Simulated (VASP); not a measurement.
Here is a VASP 6.6.1 calculation.

The input INCAR:

```
SYSTEM = BP
PREC = Accurate ; ENCUT = 420
EDIFF = 1E-6 ; ISMEAR = 0
SIGMA = 0.02 ; LREAL = .FALSE.
LASPH = .TRUE. ; NELM = 120
ALGO = Normal ; ISIF = 2
LWAVE = .FALSE. ; LCHARG = .TRUE.
LDIPOL = .TRUE. ; IDIPOL = 3
DIPOL = 0.5 0.5 0.500 ; GGA = PE
LELF = .TRUE. ; LVHAR = .TRUE.
LVACPOTAV = .TRUE. ; NBANDS = 11
GGA_COMPAT = .FALSE. ; NELMDL = -8
```

KPOINTS

```
Automatic mesh
0
G
  12 12 1
  0 0 0
```

Contents of POSCAR:

```
BP
1.0
    3.1590000000      0.0000000000      0.0000000000
   -1.5795000000      2.7357742506      0.0000000000
    0.0000000000      0.0000000000     28.0000000000
B P
1 1
Direct
    0.3333333333      0.6666666667      0.5101964286
    0.6666666667      0.3333333333      0.4898035714
```

Potentials or basis: VASP PAW PBE potentials, release 64 (B, P).

Launch:

```bash
$ cat potpaw_PBE.64/B/POTCAR potpaw_PBE.64/P/POTCAR > POTCAR
$ mpirun -np 1 vasp_std > vasp.out
```

Problem. Estimate the band gap on the k mesh.

Solution. 1.29 eV (least direct gap 1.31 eV).

Problem. Predict the largest force.

Solution. 2.322 eV/Å.

Forces on the atoms (eV/Å):
```
B    0.000  0.000 -2.322
P    0.000  0.000  2.322
```

Run time: the PBE single point behind this (2 atoms in its input) needed 37 s of wall time on one MPI rank of Intel Xeon 6975P-C (Granite Rapids). The host was shared with other jobs.
